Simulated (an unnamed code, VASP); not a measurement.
Two plane-wave programs on Ba2LuAg6Sb

The input POSCAR:

```
Ba2LuAg6Sb
1.0
    0.0000000000      4.8145710000      4.8145710000
    4.8145710000      0.0000000000      4.8145710000
    4.8145710000      4.8145710000      0.0000000000
Sb Ba Ag Lu
1 2 6 1
Direct
    0.0000000000      0.0000000000      0.0000000000
    0.2500000000      0.2500000000      0.2500000000
    0.7500000000      0.7500000000      0.7500000000
    0.7650000000      0.2350000000      0.2350000000
    0.2350000000      0.7650000000      0.2350000000
    0.2350000000      0.7650000000      0.7650000000
    0.7650000000      0.2350000000      0.7650000000
    0.2350000000      0.2350000000      0.7650000000
    0.7650000000      0.7650000000      0.2350000000
    0.5000000000      0.5000000000      0.5000000000
```

The input INCAR.step1:

```
PREC = Accurate ; ENCUT = 520
ISMEAR = -1 ; SIGMA = 0.0132
LREAL = F ; LASPH = T
NELM = 100 ; NBANDS = 69
GGA = PE ; ALGO = Normal
EDIFF = 1E-4 ; LWAVE = T
LCHARG = F
```

Contents of INCAR.step2:

```
PREC = Accurate ; ENCUT = 520
EDIFF = 1E-6 ; ISMEAR = -1
SIGMA = 0.0132 ; LREAL = F
LASPH = T ; NELM = 100
ALGO = Normal ; ISIF = 2
LWAVE = F ; LCHARG = T
METAGGA = R2SCAN ; LMIXTAU = T
LELF = T ; LVHAR = T
NBANDS = 69 ; ISTART = 1
```

The input KPOINTS:

```
regular mesh
0
Gamma
  6 6 6
```

Input for the unnamed code:

```yaml
crystal:
  lattice:
    - [0.0, 4.814571, 4.814571]
    - [4.814571, 0.0, 4.814571]
    - [4.814571, 4.814571, 0.0]
  atoms:
    - { symbol: Sb, position: [0.0, 0.0, 0.0] }
    - { symbol: Ba, position: [0.25, 0.25, 0.25] }
    - { symbol: Ba, position: [0.75, 0.75, 0.75] }
    - { symbol: Ag, position: [0.765, 0.235, 0.235] }
    - { symbol: Ag, position: [0.235, 0.765, 0.235] }
    - { symbol: Ag, position: [0.235, 0.765, 0.765] }
    - { symbol: Ag, position: [0.765, 0.235, 0.765] }
    - { symbol: Ag, position: [0.235, 0.235, 0.765] }
    - { symbol: Ag, position: [0.765, 0.765, 0.235] }
    - { symbol: Lu, position: [0.5, 0.5, 0.5] }
  symmetry: { tolerance: 0.0003 }
kpoints:
  mp_grid: { grid: [6, 6, 6], shift: [0, 0, 0] }
  band_path:
    path:
      - [0.0, 0.0, 0.0]
      - [0.5, 0.0, 0.5]
      - [0.625, 0.25, 0.625]
      - [0.375, 0.375, 0.75]
      - [0.0, 0.0, 0.0]
      - [0.5, 0.5, 0.5]
      - [0.5, 0.25, 0.75]
      - [0.5, 0.0, 0.5]
    npoints: 8
magnetization:
  spin_polarized: false
scf:
  occupations: { method: fermi_dirac, width: 0.0132 }
  lower_state_search: "off"
  max_iter: 200
hamiltonian:
  pseudopotentials: { kind: paw }
  xc: r2scan
basis:
  ecutwfc: 500
  fft_grid_basis: typed
output:
  forces: true
  stress: true
  eigenvalues: true
  bader: true
  populations: true
  elf: true
  write_potential: true
  volumetric_format: npy
  dos:
    e_range: [-12, 8]
    de: 0.05
    projected: { site_lists: { Ag: [Ag], Ba: [Ba], Lu: [Lu], Sb: [Sb] } }
  write_density: true
checkpoint:
  read: saved_state
```

Alike in both runs: task single point; functional r2SCAN; k mesh 6 × 6 × 6; occupations fermi-dirac, width 0.0132 eV; no spin polarisation.

```csv
,VASP,unnamed code
version,VASP 6.6.1,unnamed code
potentials or method,"VASP PAW PBE potentials, release 64 (Sb, Ba_sv, Ag, Lu)",PAW plane waves
plane-wave cutoff (eV),520,500
valence electrons in the cell,116,174
```

The unnamed code gave:

```
rms of the force components (eV/Å) : 1.840
```

Q: Which values does VASP return?

A: rms of the force components (eV/Å): 1.782.

VASP's potentials were made for PBE, not for r2SCAN. Atom by atom the forces differ by 0.058 eV/Å (rms over components). The functional is the same, so the differences come from potentials, cutoffs and numerics. VASP's potentials hold 116 valence electrons a cell and the unnamed code's 174, so a difference there can come from the potentials and not from the codes.

Spin-orbit coupling is off throughout.
